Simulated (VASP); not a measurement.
# Mo (Im-3m) in VASP: elastic constants with PBE

Aim: the elastic constants of Mo with PBE.

All numbers are computed with VASP 6.6.1; they aren't measurements. Logs are shortened: lines on timing, memory, paths and dates and some standing lists are left out, and cuts for length are marked.

### 1 The cell of the first run

It takes space group Im-3m (No. 229, cubic). Conventional cell: a = 3.025 Å, b = 3.025 Å, c = 3.025 Å, α = 90.00°, β = 90.00°, γ = 90.00°. Within 3.5 Å of Mo (site symmetry m-3m) lie 14 Mo at 2.62 to 3.02 Å.

### 2 Elastic constants, PBE

Contents of INCAR:

```
PREC     = Accurate       # precision mode
ENCUT    = 600            # plane-wave cutoff, eV
EDIFF    = 1E-8           # SCF threshold, eV
ISMEAR   = -1             # smearing method
SIGMA    = 0.1            # smearing width, eV
LREAL    = F              # projectors in reciprocal space
LASPH    = T              # aspherical terms in the spheres
NELM     = 100            # most SCF steps
ALGO     = Normal         # electronic algorithm
ISIF     = 3              # what is computed and relaxed
LWAVE    = F              # write WAVECAR
LCHARG   = F              # write CHGCAR
GGA      = PE             # functional
NBANDS   = 13             # bands
IBRION   = 6              # ionic algorithm
NFREE    = 2            
POTIM    = 0.015          # step
NSW      = 1              # ionic steps
```

Contents of KPOINTS:

```
Automatic mesh
0
Gamma
  20 20 20
```

Contents of POSCAR:

```
Mo
1.0
   -1.5124887315      1.5124887315      1.5124887315
    1.5124887315     -1.5124887315      1.5124887315
    1.5124887315      1.5124887315     -1.5124887315
Mo
1
Direct
    0.0000000000      0.0000000000      0.0000000000
```

Potentials or basis: VASP PAW PBE potentials, release 64 (Mo_sv).

On the command line:

```bash
$ cat potpaw_PBE.64/Mo_sv/POTCAR > POTCAR
$ mpirun -np 1 vasp_std > vasp.out
```

OUTCAR:

```text
PREC = Accurate
   ENCUT = 600
   EDIFF = 1E-8
   ISMEAR = -1
   LREAL = F
   LASPH = T
   NELM = 100
   ISIF = 3
   GGA = PE
   IBRION = 6
   NFREE = 2
   POTIM = 0.015
   NSW = 1

 ion  position               nearest neighbor table
   1  0.000  0.000  0.000-

  LATTYP: Found a body centered cubic cell.
 ALAT       =     3.0249774630

  Lattice vectors:

 A1 = (  -1.5124887315,   1.5124887315,   1.5124887315)
 A2 = (   1.5124887315,  -1.5124887315,   1.5124887315)
 A3 = (   1.5124887315,   1.5124887315,  -1.5124887315)

Analysis of symmetry for initial positions (statically):
=====================================================================
 Subroutine PRICEL returns:
 Original cell was already a primitive cell.

 Routine SETGRP: Setting up the symmetry group for a
 body centered cubic supercell.

 Subroutine GETGRP returns: Found 48 space group operations
 (whereof 48 operations were pure point group operations)
 out of a pool of 48 trial point group operations.

The static configuration has the point symmetry O_h .

Analysis of symmetry for dynamics (positions and initial velocities):
=====================================================================
 Subroutine PRICEL returns:
 Original cell was already a primitive cell.

 Routine SETGRP: Setting up the symmetry group for a
 body centered cubic supercell.

 Subroutine GETGRP returns: Found 48 space group operations
 (whereof 48 operations were pure point group operations)
 out of a pool of 48 trial point group operations.

The dynamic configuration has the point symmetry O_h .

 Subroutine INISYM returns: Found 48 space group operations
 (whereof 48 operations are pure point group operations),
 and found     1 'primitive' translations

----------------------------------------------------------------------------------------

                                     Primitive cell

  volume of cell :      13.8400

  direct lattice vectors                    reciprocal lattice vectors
    -1.512488731  1.512488731  1.512488731     0.000000000  0.330580975  0.330580975
     1.512488731 -1.512488731  1.512488731     0.330580975  0.000000000  0.330580975
     1.512488731  1.512488731 -1.512488731     0.330580975  0.330580975  0.000000000

  length of vectors
     2.619707329  2.619707329  2.619707329     0.467512099  0.467512099  0.467512099

  position of ions in fractional coordinates (direct lattice)
     0.000000000  0.000000000  0.000000000

  ion indices of the primitive-cell ions
   primitive index   ion index
                 1           1

----------------------------------------------------------------------------------------

 KPOINTS: Automatic mesh

Automatic generation of k-mesh.
 Grid dimensions read from file:
 generate k-points for:   20   20   20

 Generating k-lattice:

  Cartesian coordinates                     Fractional coordinates (reciprocal lattice)
     0.000000000  0.016529049  0.016529049     0.050000000  0.000000000  0.000000000
     0.016529049  0.000000000  0.016529049     0.000000000  0.050000000  0.000000000
[... 102 lines left out ...]
  ---------------------------------------------------
  ext. energy  EPLUGINS =         0.00000000
  ---------------------------------------------------
  free energy    TOTEN  =       -10.69264779 eV

  energy without entropy =      -10.67251552  energy(sigma->0) =      -10.68258166

------------------------ aborting loop because EDIFF is reached ----------------------------------------

  FORCE on cell =-STRESS in cart. coord.  units (eV):
  Direction    XX          YY          ZZ          XY          YZ          ZX
  --------------------------------------------------------------------------------------
  -------------------------------------------------------------------------------------
  Total        3.9547075      3.9547075      3.9547075      0.0000000     -0.0000000      0.0000000
  in kB      457.8134132    457.8134132    457.8134132      0.0000000     -0.0000000      0.0000000
  external PRESSURE =     457.8134132 kB  Pullay stress =       0.0000000 kB
[... 86 lines left out ...]
  FREE ENERGIE OF THE ION-ELECTRON SYSTEM (eV)
  ---------------------------------------------------
  free  energy   TOTEN  =       -10.6263489638 eV

  energy  without entropy=      -10.6063104114  energy(sigma->0) =      -10.61632969

[... ionic steps 4 to 12 ...]

--------------------------------------- Ionic step       13  -------------------------------------------

 number of electron      14.0000001 magnetization

------------------------ aborting loop because EDIFF is reached ----------------------------------------
[... 65 lines left out ...]
--------------------------------------- Ionic step       15  -------------------------------------------

 number of electron      14.0000001 magnetization

 Free energy of the ion-electron system (eV)
  ---------------------------------------------------
  ext. energy  EPLUGINS =         0.00000000
  ---------------------------------------------------
  free energy    TOTEN  =       -10.69264688 eV

  energy without entropy =      -10.67251461  energy(sigma->0) =      -10.68258074

 E-fermi :  14.6969     XC(G=0): -14.0900

 val. band max:       14.6917914011   @ k =  -0.1500   0.1500   0.1000
 cond. band min:      14.7039727566   @ k =  -0.3000   0.3000   0.1500
 fundamental gap:      0.0121813555
 Fermi energy:        14.6968656833

 k-point     1 :       0.0000    0.0000    0.0000
  band No.  band energies     occupation
      1     -46.6810      2.00000
      2     -19.6029      2.00000
      3     -19.6029      2.00000
      4     -19.6029      2.00000
      5       7.0703      2.00000
      6      13.0319      2.00000
      7      13.0319      2.00000
      8      13.0319      2.00000
      9      16.5352      0.00000
     10      16.5352      0.00000
     11      29.6355      0.00000
     12      29.6355      0.00000
     13      29.6355      0.00000
[... 354 lines left out ...]
  band No.  band energies     occupation
      1     -46.3863      2.00000
      2     -20.9926      2.00000
      3     -20.0536      2.00000
      4     -19.6890      2.00000
      5       9.5181      2.00000
      6      11.3856      2.00000
      7      12.9247      2.00000
      8      15.8171      0.00003
      9      17.1801      0.00000
     10      17.7361      0.00000
     11      29.6038      0.00000
     12      31.4578      0.00000
     13      35.2071      0.00000

 [... further k-points ...]

------------------------ aborting loop because EDIFF is reached ----------------------------------------

  FORCE on cell =-STRESS in cart. coord.  units (eV):
  Direction    XX          YY          ZZ          XY          YZ          ZX
  --------------------------------------------------------------------------------------
  -------------------------------------------------------------------------------------
  Total        3.9546639      3.9546639      3.9546639      0.0000000     -0.0000000      0.0000000
  in kB      457.8083699    457.8083699    457.8083699      0.0000000     -0.0000000      0.0000000
  external PRESSURE =     457.8083699 kB  Pullay stress =       0.0000000 kB
[... 16 lines left out ...]
  FREE ENERGIE OF THE ION-ELECTRON SYSTEM (eV)
  ---------------------------------------------------
  free  energy   TOTEN  =       -10.6926468760 eV

  energy  without entropy=      -10.6725146109  energy(sigma->0) =      -10.68258074

 INTERNAL STRAIN TENSORS FROM STRAINED CELLS
 ============================================

 INTERNAL STRAIN TENSOR FOR ION    1 for displacements in x,y,z  (eV/Angst):
          X           Y           Z          XY          YZ          ZX
  --------------------------------------------------------------------------------
  x     0.00000    -0.00000    -0.00000     0.00000    -0.00000     0.00000
  y     0.00000     0.00000     0.00000    -0.00000    -0.00000     0.00000
  z     0.00000    -0.00000    -0.00000     0.00000     0.00000    -0.00000

 INTERNAL STRAIN TENSORS FROM DISPLACED ATOMS
 ============================================

 INTERNAL STRAIN TENSOR FOR ION    1 for displacements in x,y,z  (eV/Angst):
          X           Y           Z          XY          YZ          ZX
  --------------------------------------------------------------------------------
  x     0.00000     0.00000     0.00000     0.00000     0.00000     0.00000
  y     0.00000     0.00000     0.00000     0.00000     0.00000     0.00000
  z     0.00000     0.00000     0.00000     0.00000     0.00000     0.00000

 Eigenvectors and eigenvalues of the dynamical matrix
 ----------------------------------------------------

   1 f/i=    0.000000 THz     0.000000 2PiTHz    0.000000 cm-1     0.000000 meV
             X         Y         Z           dx          dy          dz
      0.000000  0.000000  0.000000     0.000000    0.000000    1.000000

   2 f/i=    0.000000 THz     0.000000 2PiTHz    0.000000 cm-1     0.000000 meV
             X         Y         Z           dx          dy          dz
      0.000000  0.000000  0.000000    -0.948242   -0.317550    0.000000

   3 f/i=    0.000000 THz     0.000000 2PiTHz    0.000000 cm-1     0.000000 meV
             X         Y         Z           dx          dy          dz
      0.000000  0.000000  0.000000     0.317550   -0.948242    0.000000

--------------------------------------------------------------------------------------------------------

 ELASTIC MODULI CONTR FROM IONIC RELAXATION (kBar)
 Direction    XX          YY          ZZ          XY          YZ          ZX
 --------------------------------------------------------------------------------
 XX           0.0000      0.0000      0.0000      0.0000      0.0000      0.0000
 YY           0.0000      0.0000      0.0000      0.0000      0.0000      0.0000
 ZZ           0.0000      0.0000      0.0000      0.0000      0.0000      0.0000
 XY           0.0000      0.0000      0.0000      0.0000      0.0000      0.0000
 YZ           0.0000      0.0000      0.0000      0.0000      0.0000      0.0000
 ZX           0.0000      0.0000      0.0000      0.0000      0.0000      0.0000
 --------------------------------------------------------------------------------

 TOTAL ELASTIC MODULI (kBar)
 Direction    XX          YY          ZZ          XY          YZ          ZX
 --------------------------------------------------------------------------------
 XX        6535.7170   2577.2416   2577.2416     -0.0000     -0.0000     -0.0000
 YY        2577.2416   6535.7170   2577.2416      0.0000     -0.0000      0.0000
 ZZ        2577.2416   2577.2416   6535.7170     -0.0000      0.0000      0.0000
 XY          -0.0000      0.0000     -0.0000   1552.9794      0.0000      0.0000
 YZ          -0.0000     -0.0000      0.0000      0.0000   1552.9794      0.0000
 ZX          -0.0000      0.0000      0.0000      0.0000      0.0000   1552.9794
 --------------------------------------------------------------------------------
```

It took 13 min on 1 thread of Intel Xeon 6975P-C (Granite Rapids), shared host; peak memory 0.82 GiB.

What came out:

```
Elastic constants C11, C12, C44 : 699, 304, 155 GPa
Voigt bulk modulus              : 435 GPa
```

Elastic tensor in Voigt notation (GPa, in the Cartesian axes of the cell as first typed):
```
699 304 304   0   0   0
304 699 304   0   0   0
304 304 699   0   0   0
  0   0   0 155   0   0
  0   0   0   0 155   0
  0   0   0   0   0 155
```

Clamped-ion elastic tensor (GPa):
```
699 304 304   0   0   0
304 699 304   0   0   0
304 304 699   0   0   0
  0   0   0 155   0   0
  0   0   0   0 155   0
  0   0   0   0   0 155
```

On the elastic constants: the cell is under a pressure of 45.8 GPa, the mean of the first three numbers on the first "in kB" line of OUTCAR. With IBRION = 6, VASP's tables follow a convention in which the nine constants of the upper-left block (C11, C12, …, C33) lack the cell's pressure, while stability, moduli and sound speeds follow from the slopes of stress against strain, which include it. So 45.8 GPa was added to those nine, and the others, such as C44, are unchanged. That makes C11 699 GPa in place of 654, and the Voigt bulk modulus 435 GPa in place of 390. The table in the OUTCAR excerpt is as VASP printed it.

Caveat: the cell is under stress, which shifts elastic constants.
